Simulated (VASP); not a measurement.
# MoS2 in VASP: single point with PBEsol

Aim: the single point of MoS2 with PBEsol.

Program: VASP 6.6.1. These are calculated values, not measurements. Logs are shortened: lines on timing, memory, paths and dates and some standing lists are left out, and cuts for length are marked.

## 1. The cell of the first run

The cell holds a slab with vacuum, 12 atoms: a = 3.141 Å, b = 3.141 Å, c = 45.972 Å, α = 90.00°, β = 90.00°, γ = 120.00°.

## 2. Single point, PBEsol

The input, INCAR:

```
ALGO = Normal
DIPOL = 0.5 0.5 0.500
EDIFF = 1E-6
ENCUT = 400
GGA = PS
GGA_COMPAT = False
IDIPOL = 3
ISIF = 2
ISMEAR = 0
LASPH = True
LCHARG = True
LDIPOL = True
LELF = True
LREAL = False
LVACPOTAV = True
LVHAR = True
LWAVE = False
NBANDS = 64
NELM = 120
NELMDL = -8
PREC = Accurate
SIGMA = 0.05
```

The input, KPOINTS:

```
k-points
0
Gamma
  9 9 1
```

The input, POSCAR:

```
MoS2
1.0
    3.1409022007      0.0000000000      0.0000000000
   -1.5704511003      2.7201010966      0.0000000000
    0.0000000000      0.0000000000     45.9723659899
S Mo
8 4
Direct
    0.6666666667      0.3333333333      0.1631414838
    0.6666666667      0.3333333333      0.2309549989
    0.3333333333      0.6666666667      0.2998827615
    0.3333333333      0.6666666667      0.3676962766
    0.6666666667      0.3333333333      0.6323037234
    0.6666666667      0.3333333333      0.7001172385
    0.3333333333      0.6666666667      0.7690450011
    0.3333333333      0.6666666667      0.8368585162
    0.3333333333      0.6666666667      0.1970327266
    0.6666666667      0.3333333333      0.3338050338
    0.3333333333      0.6666666667      0.6661949662
    0.6666666667      0.3333333333      0.8029672734
```

Potentials or basis: VASP PAW PBE potentials, release 64 (S, Mo_sv).

Launch:

```bash
cat potpaw_PBE.64/S/POTCAR potpaw_PBE.64/Mo_sv/POTCAR > POTCAR
mpirun -np 1 vasp_std > vasp.out
```

OUTCAR:

```text
EDIFF = 1E-6
   ENCUT = 400
   GGA = PS
   ISIF = 2
   ISMEAR = 0
   LASPH = True
   LREAL = False
   NELM = 120
   NELMDL = -8
   PREC = Accurate

 ion  position               nearest neighbor table
   1  0.667  0.333  0.163-   9 2.39   9 2.39   9 2.39
   2  0.667  0.333  0.231-   9 2.39   9 2.39   9 2.39
   3  0.333  0.667  0.300-  10 2.39  10 2.39  10 2.39
   4  0.333  0.667  0.368-  10 2.39  10 2.39  10 2.39
   5  0.667  0.333  0.632-  11 2.39  11 2.39  11 2.39
   6  0.667  0.333  0.700-  11 2.39  11 2.39  11 2.39
   7  0.333  0.667  0.769-  12 2.39  12 2.39  12 2.39
   8  0.333  0.667  0.837-  12 2.39  12 2.39  12 2.39
   9  0.333  0.667  0.197-   1 2.39   1 2.39   1 2.39   2 2.39   2 2.39   2 2.39
  10  0.667  0.333  0.334-   4 2.39   4 2.39   4 2.39   3 2.39   3 2.39   3 2.39
  11  0.333  0.667  0.666-   5 2.39   5 2.39   5 2.39   6 2.39   6 2.39   6 2.39
  12  0.667  0.333  0.803-   8 2.39   8 2.39   8 2.39   7 2.39   7 2.39   7 2.39

  LATTYP: Found a hexagonal cell.
 ALAT       =     3.1409022007
 C/A-ratio  =    14.6366754048

  Lattice vectors:

 A1 = (   3.1409022007,   0.0000000000,   0.0000000000)
 A2 = (  -1.5704511003,   2.7201010966,   0.0000000000)
 A3 = (   0.0000000000,   0.0000000000,  45.9723659899)

Analysis of symmetry for initial positions (statically):
=====================================================================
 Subroutine PRICEL returns:
 Original cell was already a primitive cell.

 Routine SETGRP: Setting up the symmetry group for a
 hexagonal supercell.

 Subroutine GETGRP returns: Found 12 space group operations
 (whereof 12 operations were pure point group operations)
 out of a pool of 24 trial point group operations.

The static configuration has the point symmetry D_3d.

Analysis of symmetry for dynamics (positions and initial velocities):
=====================================================================
 Subroutine PRICEL returns:
 Original cell was already a primitive cell.

 Routine SETGRP: Setting up the symmetry group for a
 hexagonal supercell.

 Subroutine GETGRP returns: Found 12 space group operations
 (whereof 12 operations were pure point group operations)
 out of a pool of 24 trial point group operations.

The dynamic configuration has the point symmetry D_3d.

 Subroutine INISYM returns: Found 12 space group operations
 (whereof 12 operations are pure point group operations),
[... 117 lines left out ...]
   EFERMI =   0.00;   METHOD = LEGACY
   ISMEAR =     0;   SIGMA  =   0.05  broadening in eV -4-tet -1-fermi 0-gaus
   EFERMI_NEDOS =   21; number of points for ismear=-14 and -15
   IALGO  =     38    algorithm
   IMIX   =      4    mixing-type and parameters
     AMIX     =   0.40;   BMIX     =  1.00
     AMIX_MAG =   1.60;   BMIX_MAG =  1.00
  volume/ion in A,a.u.               =      32.73       220.88
  Fermi-wavevector in a.u.,A,eV,Ry     =   1.051253  1.986580 15.036240  1.105132
  Thomas-Fermi vector in A             =   2.186289
   LORBIT       =      0    0 simple, 1 ext, 2 COOP (PROOUT), +10 PAW based schemes
   GGA     = PS    functional components
   LHFCALC =     F    Hartree Fock is set to
   AEXX    =    0.0000 exact exchange contribution
   IVDW    =     0    specifies the selected vdW correction
   LEPSILON=     F    determine dielectric tensor
   LRPA    =     F    only Hartree local field effects (RPA)
 non-spin polarized calculation
 Gauss-broadening in eV      SIGMA  =   0.05
  energy-cutoff  :      400.00
  volume of cell :      392.77
 maximum number of plane-waves:      7171
   NGX = 11   NGY = 11   NGZ =149

 dipolmoment           0.000000      0.000000      0.000000 electrons x Angstroem

 number of electron     104.0000022 magnetization

 dipolmoment           0.000000      0.000000     -0.000000 electrons x Angstroem

 Free energy of the ion-electron system (eV)
  ---------------------------------------------------
  ext. energy  EPLUGINS =         0.00000000
  ---------------------------------------------------
  free energy    TOTEN  =       -93.74773428 eV

  energy without entropy =      -93.74773428  energy(sigma->0) =      -93.74773428

 E-fermi :   1.7252     XC(G=0):  -6.3587

 val. band max:        1.3342579386   @ k =   0.0000   0.0000   0.0000
 cond. band min:       2.7805561004   @ k =   0.3333   0.3333   0.0000
 fundamental gap:      1.4462981618
 Fermi energy:         1.7251870394

 k-point     1 :       0.0000    0.0000    0.0000
  band No.  band energies     occupation
      1     -59.7231      2.00000
      2     -59.7231      2.00000
      3     -59.7231      2.00000
      4     -59.7231      2.00000
      5     -33.9384      2.00000
      6     -33.9383      2.00000
[... 793 lines left out ...]
     63       4.6642      0.00000
     64       4.6642      0.00000

------------------------ aborting loop because EDIFF is reached ----------------------------------------

  FORCE on cell =-STRESS in cart. coord.  units (eV):
  Direction    XX          YY          ZZ          XY          YZ          ZX
  --------------------------------------------------------------------------------------
  -------------------------------------------------------------------------------------
  Total       -0.3328459     -0.3328459     -0.3928380     -0.0000000      0.0000000      0.0000000
  in kB       -1.3577428     -1.3577428     -1.6024622     -0.0000000      0.0000000      0.0000000
  external PRESSURE =      -1.4393159 kB  Pullay stress =       0.0000000 kB

 VOLUME and BASIS-vectors are now :
 -----------------------------------------------------------------------------
  energy-cutoff  :      400.00
  volume of cell :      392.77
      direct lattice vectors                 reciprocal lattice vectors
     3.140902201  0.000000000  0.000000000     0.318379859  0.183816697  0.000000000
    -1.570451100  2.720101097  0.000000000     0.000000000  0.367633395  0.000000000
     0.000000000  0.000000000 45.972365990     0.000000000  0.000000000  0.021752198

 POSITION                                       TOTAL-FORCE (eV/Angst)
 -----------------------------------------------------------------------------------
      1.57045      0.90670      7.50000         0.000000      0.000000     -0.003705
      1.57045      0.90670     10.61755         0.000000     -0.000000      0.003212
     -0.00000      1.81340     13.78632         0.000000     -0.000000     -0.003006
     -0.00000      1.81340     16.90387         0.000000      0.000000      0.003967
      1.57045      0.90670     29.06850        -0.000000      0.000000     -0.003967
      1.57045      0.90670     32.18605         0.000000     -0.000000      0.003006
     -0.00000      1.81340     35.35482         0.000000      0.000000     -0.003212
     -0.00000      1.81340     38.47237        -0.000000     -0.000000      0.003705
     -0.00000      1.81340      9.05806         0.000000      0.000000     -0.000788
      1.57045      0.90670     15.34581        -0.000000      0.000000      0.000641
     -0.00000      1.81340     30.62656        -0.000000     -0.000000     -0.000641
      1.57045      0.90670     36.91431        -0.000000     -0.000000      0.000788
 -----------------------------------------------------------------------------------
    total drift:                                0.000000     -0.000000     -0.000000

  FREE ENERGIE OF THE ION-ELECTRON SYSTEM (eV)
  ---------------------------------------------------
  free  energy   TOTEN  =       -93.7477342845 eV

  energy  without entropy=      -93.7477342845  energy(sigma->0) =      -93.74773428

 vacuum level on the upper side and lower side of the slab         6.911         6.911
```

It took 8.8 min on 1 thread of Oxide Virtual Turin-like, shared host; peak memory 0.38 GiB.

Results:

| Item | Value |
| --- | --- |
| Free energy | -93.7477 eV |
| Largest force | 0.004 eV/Å |
| Band gap on the k mesh | 1.45 eV (least direct gap 1.78 eV) |

Forces on the atoms (eV/Å):
```
S    0.000  0.000 -0.004
S    0.000  0.000  0.003
S    0.000  0.000 -0.003
S    0.000  0.000  0.004
S    0.000  0.000 -0.004
S    0.000  0.000  0.003
S    0.000  0.000 -0.003
S    0.000  0.000  0.004
Mo   0.000  0.000 -0.001
Mo   0.000  0.000  0.001
Mo   0.000  0.000 -0.001
Mo   0.000  0.000  0.001
```

Levels at points of the mesh, in eV from the valence-band top:
| k point | band 50 | band 51 | band 52 | band 53 | band 54 | band 55 |
| --- | --- | --- | --- | --- | --- | --- |
| (0.00, 0.00, 0.00) | -0.63 | 0.00 | 0.00 | 2.52 | 2.52 | 2.52 |

Caveat: the PAW data sets were made with another functional, which shifts forces and pressure a little.
